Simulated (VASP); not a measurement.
Write the native input for VASP 6.6.1 that does the following.

```yaml
Task: single point
Functional: b88 exchange, pbe correlation
Potentials_or_basis: VASP PAW PBE potentials, release 64 (Ti_sv, O)
Cutoff: 600 eV
k_mesh: 8 × 8 × 4
Occupations: fermi-dirac, width 0.05 eV
Spin: no spin polarisation
Dipole_correction: no
Further_INCAR_settings: ALGO = Normal; EDIFF = 1e-06; NBANDS = 60
```

The structure of TiO2 lies in POSCAR:

```
TiO2
1.0
    6.2742662098     -1.9204086332      0.0000000000
    6.2742662098      1.9204086332      0.0000000000
   -1.9661460253      0.0000000000      6.4530957747
Ti O
4 8
Direct
    0.9000710000      0.9000710000      0.2896020000
    0.1952860000      0.1952860000      0.2837620000
    0.0999290000      0.0999290000      0.7103980000
    0.8047140000      0.8047140000      0.7162380000
    0.3619310000      0.3619310000      0.2933970000
    0.2634885000      0.2634885000      0.6525000000
    0.8671885000      0.8671885000      0.9952910000
    0.7365115000      0.7365115000      0.3475000000
    0.9416475000      0.9416475000      0.6300210000
    0.1328115000      0.1328115000      0.0047090000
    0.6380690000      0.6380690000      0.7066030000
    0.0583525000      0.0583525000      0.3699790000
```

One way to write it, as run:

INCAR

```
SYSTEM = TiO2
PREC = Accurate
ENCUT = 600
EDIFF = 1E-6
ISMEAR = -1
SIGMA = 0.05
LREAL = .False.
LASPH = .True.
NELM = 120
ALGO = Normal
ISIF = 2
LWAVE = .False.
LCHARG = .False.
GGA = LIBXC
LIBXC1 = GGA_X_B88
LIBXC2 = GGA_C_PBE
NBANDS = 60
GGA_COMPAT = .False.
```

KPOINTS

```
regular mesh
0
Gamma
  8 8 4
  0 0 0
```

Potentials or basis: VASP PAW PBE potentials, release 64 (Ti_sv, O).

The run is started by

```bash
$ cat potpaw_PBE.64/Ti_sv/POTCAR potpaw_PBE.64/O/POTCAR > POTCAR
$ mpirun -np 1 vasp_std > vasp.out
```

It gave:

```
Pressure               : -10.8 GPa
Largest force          : 0.474 eV/Å
Band gap on the k mesh : 2.53 eV (least direct gap 2.68 eV)
```

Caveat: the cell stands under tension; the PAW data sets were made with another functional, which shifts forces and pressure a little.

Run time: 37 min on 1 thread of Intel(R) Xeon(R) 6975P-C (Granite Rapids) (shared host), peak memory 0.82 GiB.
